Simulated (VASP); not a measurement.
Write the native input for VASP 6.6.1 that does the following.

```yaml
Task: single point
Functional: LDA
Potentials_or_basis: VASP PAW LDA potentials, release 64 (B, N)
Cutoff: 600 eV
k_mesh: 12 × 12 × 12
Occupations: gaussian, width 0.01 eV
Spin: no spin polarisation
Dipole_correction: no
Further_INCAR_settings: ALGO = Normal; EDIFF = 1e-06; NBANDS = 11
```

The structure of BN lies in POSCAR:

```
BN
1.0
    0.0000000000      1.7830345723      1.7830345723
    1.7830345723      0.0000000000      1.7830345723
    1.7830345723      1.7830345723      0.0000000000
B N
1 1
Direct
    0.0000000000      0.0000000000      0.0000000000
    0.7500000000      0.7500000000      0.7500000000
```

One way to write it, as run:

INCAR

```
SYSTEM = BN
PREC     = Accurate       ! precision mode
ENCUT    = 600            ! plane-wave cutoff, eV
EDIFF    = 1E-6           ! SCF threshold, eV
ISMEAR   = 0              ! smearing method
SIGMA    = 0.01           ! smearing width, eV
LREAL    = .False.        ! projectors in reciprocal space
LASPH    = .True.         ! aspherical terms in the spheres
NELM     = 120            ! most SCF steps
ALGO     = Normal         ! electronic algorithm
ISIF     = 2              ! what is computed and relaxed
LWAVE    = .False.        ! write WAVECAR
LCHARG   = .True.         ! write CHGCAR
GGA      = CA             ! functional
LELF     = .True.         ! ELF
LVHAR    = .True.       
NBANDS   = 11             ! bands
GGA_COMPAT= .False.
```

KPOINTS

```
regular mesh
0
Gamma
  12 12 12
  0 0 0
```

Potentials or basis: VASP PAW LDA potentials, release 64 (B, N).

Command:

```bash
$ cat potpaw_LDA.64/B/POTCAR potpaw_LDA.64/N/POTCAR > POTCAR
$ mpirun -np 1 vasp_std > vasp.out
```

Results of the run:

The pressure is 5.8 GPa and the band gap on the k mesh is 4.39 eV (least direct gap 8.88 eV).

Caveat: the cell stands under pressure.

Run time: 9.9 s on 1 thread of Intel Xeon 8481C (shared host), peak memory 0.12 GiB.
